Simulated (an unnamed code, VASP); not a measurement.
Two plane-wave programs on Ge

```
CELL_PARAMETERS angstrom
0.00000 2.96695 2.88053
2.96695 0.00000 2.88053
2.96695 2.96695 0.00000
ATOMIC_POSITIONS crystal
Ge 0.50000 0.50000 0.50000
Ge 0.75000 0.75000 0.75000
```

Change from the starting cell: strain +0.030 along x and y, +0.000 along z, atoms carried along.

Alike in both runs: task single point; functional PBE; k mesh 18 × 18 × 18; occupations gaussian, width 0.15 eV; no spin polarisation.

```csv
,VASP,unnamed code
version,VASP 6.6.1,unnamed code
potentials or method,"VASP PAW PBE potentials, release 64 (Ge_d)","scalar-relativistic, plane waves, PAW"
plane-wave cutoff (eV),520,420
valence electrons in the cell,28,28
```

|  | VASP | unnamed code | unnamed code less VASP |
| --- | --- | --- | --- |
| gap on the k mesh at the Fermi level (eV) | none | none | - |
| pressure (GPa) | -3.0 | -3.0 | +0.03 |
| traceless stress, the component that is largest in VASP (GPa) | 1.17 | 1.17 | 0.000 |

A gap of «none» marks a metal or a gap that the smearing closes. With one functional, cell and mesh, what is left measures potentials, basis and numerics.

Cost of the runs:

- unnamed code: 32 s of wall time on 2 threads of an Intel Xeon at 2.5 GHz (Skylake/Cascade Lake), started by `dft run input.yaml --threads 2 --pin off --max-ram 5120MiB --backend cpu --events-out ev --progress --plain --runs-dir out`.

Each run was timed once on a host shared with other jobs, which can slow it. A run may also have computed things that aren't shown. The unnamed code was a development build.
